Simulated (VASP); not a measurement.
## ZrIn2Sb2: single point with PBEsol

Crystal: ZrIn2Sb2.

```
In Zr Sb
1.0
     2.29234    3.97044    0.00000
    -2.29234    3.97044    0.00000
     0.00000    0.00000    7.86118
In Zr Sb
2 1 2
Direct
  0.33330 0.33340 0.63110
  0.66670 0.66660 0.36890
  0.00000 0.00000 0.00000
  0.33330 0.33340 0.26880
  0.66670 0.66660 0.73120
```

| Item | Value |
| --- | --- |
| Program | VASP 6.6.1 |
| Task | single point |
| Functional | PBEsol |
| Potentials or basis | VASP PAW PBE potentials, release 64 (In_d, Zr_sv, Sb) |
| Cutoff | 500 eV |
| k mesh | 5 × 5 × 3 |
| Occupations | gaussian, width 0.0279 eV |
| Spin | no spin polarisation |
| Dipole correction | no |
| Further INCAR settings | ALGO = Normal; EDIFF = 1e-06; NBANDS = 32 |

- Pressure: 2.5 GPa
- Largest force: 3.042 eV/Å
- Band gap on the k mesh: zero (bands 24 and 25 overlap by 0.59 eV)

Forces on the atoms (eV/Å):
```
In   0.003 -0.002  0.812
In  -0.003  0.002 -0.812
Zr   0.000  0.000  0.000
Sb   0.003 -0.002 -3.042
Sb  -0.003  0.002  3.042
```

Stress tensor (GPa, compression positive):
```
2.99 0.01 0.00
0.01 3.00 0.00
0.00 0.00 1.62
```

Levels at points of the mesh, in eV from the Fermi level:
| k point | band 20 | band 21 | band 22 | band 23 | band 24 | band 25 | band 26 | band 27 | band 28 | band 29 |
| --- | --- | --- | --- | --- | --- | --- | --- | --- | --- | --- |
| (0.00, 0.00, 0.00) | -2.15 | -1.02 | -1.02 | -0.98 | -0.76 | -0.31 | -0.05 | -0.05 | 0.42 | 0.42 |

Run time: 3.9 min on 1 thread of Intel(R) Xeon(R) Processor (Emerald Rapids), with other jobs on the host, peak memory 0.32 GiB.

Caveat: the PAW data sets were made with another functional, which shifts forces and pressure a little; spin-orbit coupling is left out, which moves the levels of the heavy elements.
